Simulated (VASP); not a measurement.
# Si2Ni (Pnnm) in VASP: a series of runs, part 2 of 2

VASP 6.6.1. Earlier steps stand in the parts before.

## Step 4: Single point, PBE, collinear spin, ferromagnetic start

This run uses another cell than the first one, of 12.46 Å³/atom.

File INCAR:

```
SYSTEM = Si2Ni
ALGO     = Normal         ! electronic algorithm
EDIFF    = 1E-6           ! SCF threshold, eV
ENCUT    = 520            ! plane-wave cutoff, eV
GGA      = PE             ! functional
ISIF     = 2              ! what is computed and relaxed
ISMEAR   = 0              ! smearing method
ISPIN    = 2              ! spin polarisation
LASPH    = .True.         ! aspherical terms in the spheres
LCHARG   = .False.        ! write CHGCAR
LMAXMIX  = 4              ! l up to which the mixer works
LORBIT   = 11             ! projections on sites
LREAL    = .False.        ! projectors in reciprocal space
LWAVE    = .False.        ! write WAVECAR
MAGMOM   = 0 0 0 0 2 2    ! initial moments
NBANDS   = 31             ! bands
NELM     = 150            ! most SCF steps
PREC     = Accurate       ! precision mode
SIGMA    = 0.1            ! smearing width, eV
```

File KPOINTS:

```
k-points
0
Gamma
  4 4 6
  0 0 0
```

File POSCAR:

```
Si2Ni
1.0
    4.3153907135      0.0000000000      0.0000000000
    0.0000000000      5.2669010630      0.0000000000
    0.0000000000      0.0000000000      3.2879537219
Si Ni
4 2
Direct
    0.2004000000      0.3787000000      0.0000000000
    0.7996000000      0.6213000000      0.0000000000
    0.7004000000      0.1213000000      0.5000000000
    0.2996000000      0.8787000000      0.5000000000
    0.0000000000      0.0000000000      0.0000000000
    0.5000000000      0.5000000000      0.5000000000
```

Potentials or basis: VASP PAW PBE potentials, release 64 (Si, Ni).

The run is started by

```
$ cat potpaw_PBE.64/Si/POTCAR potpaw_PBE.64/Ni/POTCAR > POTCAR
$ mpirun -np 1 vasp_std > vasp.out
```

OUTCAR:

```text
SYSTEM = Si2Ni
   EDIFF = 1E-6
   ENCUT = 520
   GGA = PE
   ISIF = 2
   ISMEAR = 0
   ISPIN = 2
   LASPH = .True.
   LORBIT = 11
   LREAL = .False.
   NELM = 150
   PREC = Accurate

 ion  position               nearest neighbor table
   1  0.200  0.379  0.000-   2 2.15   5 2.17   6 2.19   6 2.19   2 2.88   3 3.03   3 3.03   3 3.03
                             3 3.03   4 3.13   4 3.13   4 3.13   4 3.13
   2  0.800  0.621  0.000-   1 2.15   5 2.17   6 2.19   6 2.19   1 2.88   4 3.03   4 3.03   4 3.03
                             4 3.03   3 3.13   3 3.13   3 3.13   3 3.13
   3  0.700  0.121  0.500-   4 2.15   6 2.17   5 2.19   5 2.19   4 2.88   1 3.03   1 3.03   1 3.03
                             1 3.03   2 3.13   2 3.13   2 3.13   2 3.13
   4  0.300  0.879  0.500-   3 2.15   6 2.17   5 2.19   5 2.19   3 2.88   2 3.03   2 3.03   2 3.03
                             2 3.03   1 3.13   1 3.13   1 3.13   1 3.13
   5  0.000  0.000  0.000-   1 2.17   2 2.17   3 2.19   4 2.19   3 2.19   4 2.19
   6  0.500  0.500  0.500-   3 2.17   4 2.17   1 2.19   2 2.19   1 2.19   2 2.19
[... 1838 lines left out ...]
      1.29289      4.62803      1.64398        -1.465803     -1.228359      0.000000
      0.00000      0.00000      0.00000         0.000000      0.000000      0.000000
      2.15770      2.63345      1.64398         0.000000      0.000000      0.000000
 -----------------------------------------------------------------------------------
    total drift:                                0.000000     -0.000000     -0.000000

  FREE ENERGIE OF THE ION-ELECTRON SYSTEM (eV)
  ---------------------------------------------------
  free  energy   TOTEN  =       -31.1017247552 eV

  energy  without entropy=      -31.0784790964  energy(sigma->0) =      -31.09010193

 total charge

# of ion       s       p       d       tot
------------------------------------------
    1        0.821   0.893   0.000   1.714
    2        0.821   0.893   0.000   1.714
    3        0.821   0.893   0.000   1.714
    4        0.821   0.893   0.000   1.714
    5        0.676   0.799   8.572  10.047
    6        0.676   0.799   8.572  10.047
--------------------------------------------------
tot          4.636   5.168  17.144  26.948

 magnetization (x)

# of ion       s       p       d       tot
------------------------------------------
    1        0.000   0.000   0.000   0.000
    2        0.000   0.000   0.000   0.000
    3        0.000   0.000   0.000   0.000
    4        0.000   0.000   0.000   0.000
    5       -0.000   0.000  -0.000  -0.000
    6       -0.000   0.000  -0.000  -0.000
--------------------------------------------------
tot          0.000   0.000  -0.000   0.000
```

stdout:

```text
POSCAR found type information on POSCAR SiNi
 POSCAR found :  2 types and       6 ions
 scaLAPACK will be used
 LDA part: xc-table for (Slater+PW92), standard interpolation
 POSCAR, INCAR and KPOINTS ok, starting setup
 FFT: planning ... GRIDC
 FFT: planning ... GRID_SOFT
 FFT: planning ... GRID
 WAVECAR not read
 entering main loop
```

It took 63 s on 1 thread of Intel Xeon 6975P-C (Granite Rapids), shared host; peak memory 0.27 GiB.

What came out:

- Free energy: -31.1017 eV
- Pressure: 34.2 GPa
- Largest force: 1.912 eV/Å
- Band gap on the k mesh: zero (filled and empty bands overlap)
- Net moment: 0.00 μB per cell
- Valence electrons inside the program's atomic spheres: Si 1.71; Ni 10.05

Forces in eV/Å, atoms in the order of the input:
```
Si   1.466 -1.228  0.000
Si  -1.466  1.228  0.000
Si   1.466  1.228  0.000
Si  -1.466 -1.228  0.000
Ni   0.000  0.000  0.000
Ni   0.000  0.000  0.000
```

Stress tensor (GPa, compression positive):
```
41.07  0.00  0.00
 0.00 37.15  0.00
 0.00  0.00 24.39
```

Caveat: the k points lie up to 0.36 Å⁻¹ apart, too coarse for converged energies and pressures of a metal; the moments typed at the start vanished in this run; forces of over 1 eV/Å act on the atoms, so gaps and moduli don't describe the material at rest.

## Step 5: Single point, PBE

File INCAR:

```
PREC     = Accurate       # precision mode
ENCUT    = 520            # plane-wave cutoff, eV
EDIFF    = 1E-6           # SCF threshold, eV
ISMEAR   = 0              # smearing method
SIGMA    = 0.1            # smearing width, eV
LREAL    = F              # projectors in reciprocal space
LASPH    = T              # aspherical terms in the spheres
NELM     = 60             # most SCF steps
ALGO     = Normal         # electronic algorithm
ISIF     = 2              # what is computed and relaxed
LWAVE    = F              # write WAVECAR
LCHARG   = F              # write CHGCAR
GGA      = PE             # functional
NBANDS   = 27             # bands
```

File KPOINTS:

```
Automatic mesh
0
Gamma
  8 8 14
```

File POSCAR:

```
Si2Ni
1.0
    5.5635918447      0.0000000000      0.0000000000
    0.0000000000      5.6233794606      0.0000000000
    0.0000000000      0.0000000000      2.6301979895
Si Ni
4 2
Direct
    0.1777904446      0.3792970042      0.0000000000
    0.8222095554      0.6207029958      0.0000000000
    0.6777904446      0.1207029958      0.5000000000
    0.3222095554      0.8792970042      0.5000000000
    0.0000000000      0.0000000000      0.0000000000
    0.5000000000      0.5000000000      0.5000000000
```

Potentials or basis: VASP PAW PBE potentials, release 64 (Si, Ni).

The run is started by

```
$ cat potpaw_PBE.64/Si/POTCAR potpaw_PBE.64/Ni/POTCAR > POTCAR
$ mpirun -np 1 vasp_std > vasp.out
```

OUTCAR:

```text
PREC = Accurate
   ENCUT = 520
   EDIFF = 1E-6
   ISMEAR = 0
   LREAL = F
   LASPH = T
   NELM = 60
   ISIF = 2
   GGA = PE

 ion  position               nearest neighbor table
   1  0.178  0.379  0.000-   6 2.32   6 2.32   5 2.35   2 2.40
   2  0.822  0.621  0.000-   6 2.32   6 2.32   5 2.35   1 2.40
   3  0.678  0.121  0.500-   5 2.32   5 2.32   6 2.35   4 2.40
   4  0.322  0.879  0.500-   5 2.32   5 2.32   6 2.35   3 2.40
   5  0.000  0.000  0.000-   3 2.32   4 2.32   3 2.32   4 2.32   1 2.35   2 2.35
   6  0.500  0.500  0.500-   1 2.32   2 2.32   1 2.32   2 2.32   3 2.35   4 2.35

  LATTYP: Found a simple orthorhombic cell.
 ALAT       =     2.6301979895
 B/A-ratio  =     2.1152749211
 C/A-ratio  =     2.1380061437

  Lattice vectors:

 A1 = (   0.0000000000,   0.0000000000,   2.6301979895)
 A2 = (   5.5635918447,   0.0000000000,   0.0000000000)
 A3 = (   0.0000000000,   5.6233794606,   0.0000000000)

Analysis of symmetry for initial positions (statically):
=====================================================================
 Subroutine PRICEL returns:
 Original cell was already a primitive cell.

 Routine SETGRP: Setting up the symmetry group for a
 simple orthorhombic supercell.

 Subroutine GETGRP returns: Found  8 space group operations
 (whereof  4 operations were pure point group operations)
 out of a pool of  8 trial point group operations.

The static configuration has the point symmetry C_2h.
 The point group associated with its full space group is D_2h.

Analysis of symmetry for dynamics (positions and initial velocities):
=====================================================================
 Subroutine PRICEL returns:
 Original cell was already a primitive cell.

 Routine SETGRP: Setting up the symmetry group for a
 simple orthorhombic supercell.

 Subroutine GETGRP returns: Found  8 space group operations
 (whereof  4 operations were pure point group operations)
 out of a pool of  8 trial point group operations.

The dynamic configuration has the point symmetry C_2h.
[... 132 lines left out ...]
   LORBIT       =      0    0 simple, 1 ext, 2 COOP (PROOUT), +10 PAW based schemes
   GGA     = PE    functional components
   LHFCALC =     F    Hartree Fock is set to
   AEXX    =    0.0000 exact exchange contribution
   IVDW    =     0    specifies the selected vdW correction
   LEPSILON=     F    determine dielectric tensor
   LRPA    =     F    only Hartree local field effects (RPA)
 non-spin polarized calculation
 Gauss-broadening in eV      SIGMA  =   0.10
  energy-cutoff  :      520.00
  volume of cell :       82.29
 maximum number of plane-waves:      2240
 NGX is ok and might be reduce to    42

 number of electron      35.9999960 magnetization

 Free energy of the ion-electron system (eV)
  ---------------------------------------------------
  ext. energy  EPLUGINS =         0.00000000
  ---------------------------------------------------
  free energy    TOTEN  =       -33.97997016 eV

  energy without entropy =      -33.97150534  energy(sigma->0) =      -33.97573775

 E-fermi :   9.1121     XC(G=0): -11.4951

 val. band max:        9.1085033008   @ k =   0.1250   0.0000   0.4286
 cond. band min:       9.1336320344   @ k =   0.3750   0.3750   0.2857
 fundamental gap:      0.0251287337
 Fermi energy:         9.1121080376

 k-point     1 :       0.0000    0.0000    0.0000
  band No.  band energies     occupation
      1      -3.5747      2.00000
      2      -0.3278      2.00000
      3       0.4175      2.00000
      4       1.1282      2.00000
      5       2.5934      2.00000
      6       3.8975      2.00000
[... 709 lines left out ...]
     26      17.2667      0.00000
     27      18.0330      0.00000

 [... further k-points ...]

------------------------ aborting loop because EDIFF is reached ----------------------------------------

  FORCE on cell =-STRESS in cart. coord.  units (eV):
  Direction    XX          YY          ZZ          XY          YZ          ZX
  --------------------------------------------------------------------------------------
  -------------------------------------------------------------------------------------
  Total        0.0633568     -0.0544529     -0.0295840      0.0000000      0.0000000      0.0000000
  in kB        1.2335676     -1.0602068     -0.5760061      0.0000000      0.0000000      0.0000000
  external PRESSURE =      -0.1342151 kB  Pullay stress =       0.0000000 kB

 VOLUME and BASIS-vectors are now :
 -----------------------------------------------------------------------------
  energy-cutoff  :      520.00
  volume of cell :       82.29
      direct lattice vectors                 reciprocal lattice vectors
     5.563591845  0.000000000  0.000000000     0.179740000  0.000000000  0.000000000
     0.000000000  5.623379461  0.000000000     0.000000000  0.177829010  0.000000000
     0.000000000  0.000000000  2.630197990     0.000000000  0.000000000  0.380199515

 POSITION                                       TOTAL-FORCE (eV/Angst)
 -----------------------------------------------------------------------------------
      0.98915      2.13293      0.00000        -0.002252      0.004940      0.000000
      4.57444      3.49045      0.00000         0.002252     -0.004940      0.000000
      3.77095      0.67876      1.31510        -0.002252     -0.004940      0.000000
      1.79264      4.94462      1.31510         0.002252      0.004940      0.000000
      0.00000      0.00000      0.00000         0.000000      0.000000      0.000000
      2.78180      2.81169      1.31510         0.000000      0.000000      0.000000
 -----------------------------------------------------------------------------------
    total drift:                                0.000000     -0.000000     -0.000000

  FREE ENERGIE OF THE ION-ELECTRON SYSTEM (eV)
  ---------------------------------------------------
  free  energy   TOTEN  =       -33.9799701615 eV

  energy  without entropy=      -33.9715053430  energy(sigma->0) =      -33.97573775
```

OSZICAR:

```text
N       E                     dE             d eps       ncg     rms          rms(c)
DAV:   1     0.193766491386E+03    0.19377E+03   -0.15103E+04 10808   0.137E+03
DAV:   2    -0.229877568324E+02   -0.21675E+03   -0.20516E+03 10904   0.291E+02
DAV:   3    -0.377383596168E+02   -0.14751E+02   -0.14169E+02 13227   0.850E+01
DAV:   4    -0.382018963101E+02   -0.46354E+00   -0.46032E+00 13257   0.139E+01
DAV:   5    -0.382155323657E+02   -0.13636E-01   -0.13628E-01 13896   0.256E+00    0.236E+01
DAV:   6    -0.523675244506E+02   -0.14152E+02   -0.12315E+02 12263   0.199E+02    0.426E+01
DAV:   7    -0.353028149061E+02    0.17065E+02   -0.33546E+01 13133   0.112E+02    0.103E+01
DAV:   8    -0.339827391307E+02    0.13201E+01   -0.84646E+00 15859   0.424E+01    0.383E+00
DAV:   9    -0.339820812901E+02    0.65784E-03   -0.10459E+00 13363   0.890E+00    0.126E+00
DAV:  10    -0.339820090945E+02    0.72196E-04   -0.22748E-02 13541   0.114E+00    0.852E-01
DAV:  11    -0.339801751660E+02    0.18339E-02   -0.41046E-03 13654   0.567E-01    0.270E-01
DAV:  12    -0.339800490474E+02    0.12612E-03   -0.72673E-04 13436   0.230E-01    0.124E-01
DAV:  13    -0.339800041338E+02    0.44914E-04   -0.62067E-05 15829   0.864E-02    0.795E-02
DAV:  14    -0.339799743684E+02    0.29765E-04   -0.38203E-05 16789   0.920E-02    0.274E-02
DAV:  15    -0.339799708230E+02    0.35454E-05   -0.11525E-05 16764   0.352E-02    0.949E-03
DAV:  16    -0.339799701615E+02    0.66150E-06   -0.67671E-07  6589   0.150E-02
   1 F= -.33979970E+02 E0= -.33975738E+02  d E =-.846482E-02
```

It took 2.9 min on 1 thread of Intel Xeon 6975P-C (Granite Rapids), shared host; peak memory 0.46 GiB.

Results:

```
Free energy            : -33.9800 eV
Pressure               : 0.0 GPa
Largest force          : 0.005 eV/Å
Band gap on the k mesh : zero (bands 18 and 19 overlap by 1.58 eV)
```

Forces in eV/Å, atoms in the order of the input:
```
Si  -0.002  0.005  0.000
Si   0.002 -0.005  0.000
Si  -0.002 -0.005  0.000
Si   0.002  0.005  0.000
Ni   0.000  0.000  0.000
Ni   0.000  0.000  0.000
```

Stress tensor (GPa, compression positive):
```
 0.12  0.00  0.00
 0.00 -0.11  0.00
 0.00  0.00 -0.06
```

Levels at points of the mesh, in eV from the Fermi level:
| k point | band 16 | band 17 | band 18 | band 19 | band 20 | band 21 |
| --- | --- | --- | --- | --- | --- | --- |
| (0.00, 0.00, 0.00) | -2.00 | -1.63 | -1.58 | 0.39 | 5.09 | 5.89 |
| (0.50, 0.00, 0.00) | -1.61 | -1.48 | -1.48 | 3.30 | 3.30 | 3.39 |
| (0.00, 0.50, 0.00) | -1.61 | -0.94 | -0.94 | 2.45 | 2.45 | 3.68 |
| (0.50, 0.50, 0.00) | -1.61 | -1.11 | -1.11 | 0.88 | 0.88 | 2.99 |
| (0.00, 0.00, 0.50) | -1.53 | -1.38 | -1.38 | -0.32 | -0.32 | 2.01 |
| (0.50, 0.00, 0.50) | -1.53 | -1.14 | -1.14 | -0.02 | -0.02 | 1.52 |
| (0.00, 0.50, 0.50) | -1.60 | -0.83 | -0.83 | 0.72 | 0.72 | 1.77 |
| (0.50, 0.50, 0.50) | -2.26 | -0.41 | -0.41 | 1.77 | 1.77 | 2.94 |

Spin polarisation is off, so any magnetic state and its effect on volume and gap are missing.

## Step 6: Summary

| task | cell | k mesh | cutoff (eV) | gap on the mesh (eV) | pressure (GPa) | largest force (eV/Å) |
| --- | --- | --- | --- | --- | --- | --- |
| single point | a = 5.558, b = 5.614, c = 2.637 Å, 6 atoms, atomic positions A | 4 × 4 × 6 | 520 | none | 0.0 | 0.01 |
| relaxation of cell and atoms | relaxed from a = 4.315, b = 5.267, c = 3.288 Å, 6 atoms, atomic positions B | 4 × 4 × 6 | 600 | none | -0.2 | 0.04 |
| single point | a = 5.564, b = 5.623, c = 2.630 Å, 6 atoms, atomic positions C | 8 × 8 × 14 | 520 | none | 0.0 | 0.01 |

Alike in all rows: level PBE; potentials or basis VASP PAW PBE potentials, release 64 (Si, Ni); no spin polarisation; smearing gaussian 0.1 eV.

Caveats: some runs use coarse meshes; a cell axis changed by over 15 % at a fixed basis, so the end point is rough (at least some runs).

Absolute energies hang on the potentials; compare differences alone.

The gap in the log of VASP goes by the Fermi energy; the results here count the filled bands.